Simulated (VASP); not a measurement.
Write the native input for VASP 6.6.1 that does the following.

* Task: single point
* Functional: LDA
* Potentials or basis: VASP PAW LDA potentials, release 64 (Ir)
* Cutoff: 520 eV
* k mesh: 18 × 18 × 10
* Occupations: gaussian, width 0.15 eV
* Spin: no spin polarisation
* Dipole correction: no
* Further INCAR settings: ALGO = Normal; EDIFF = 1e-07; NBANDS = 16

The structure of Ir lies in POSCAR:

```
Ir
1.0
    2.6782000000      0.0000000000      0.0000000000
   -1.3391000000      2.3193892364      0.0000000000
    0.0000000000      0.0000000000      4.6202000000
Ir
2
Direct
    0.6666666667      0.3333333333      0.7500000000
    0.3333333333      0.6666666667      0.2500000000
```

This isn't the form of Ir at room conditions, which is fcc.

One way to write it, as run:

INCAR

```
PREC     = Accurate       # precision mode
ENCUT    = 520            # plane-wave cutoff, eV
EDIFF    = 1E-7           # SCF threshold, eV
ISMEAR   = 0              # smearing method
SIGMA    = 0.15           # smearing width, eV
LREAL    = F              # projectors in reciprocal space
LASPH    = T              # aspherical terms in the spheres
NELM     = 80             # most SCF steps
ALGO     = Normal         # electronic algorithm
ISIF     = 2              # what is computed and relaxed
LWAVE    = F              # write WAVECAR
LCHARG   = F              # write CHGCAR
GGA      = CA             # functional
NBANDS   = 16             # bands
```

KPOINTS

```
regular mesh
0
Gamma
  18 18 10
```

Potentials or basis: VASP PAW LDA potentials, release 64 (Ir).

Launch:

```sh
$ cat potpaw_LDA.64/Ir/POTCAR > POTCAR
$ mpirun -np 1 vasp_std > vasp.out
```

It gave:

The pressure is -8.1 GPa. The band gap on the k mesh is zero (bands 9 and 10 overlap by 3.64 eV).

Caveat: the stress differs along the axes, from -23 to -1 GPa; spin-orbit coupling is left out, which moves the levels of the heavy elements.

Run time: 40 s on 1 thread of Intel(R) Xeon(R) 6975P-C (Granite Rapids) (shared host), peak memory 0.2 GiB.
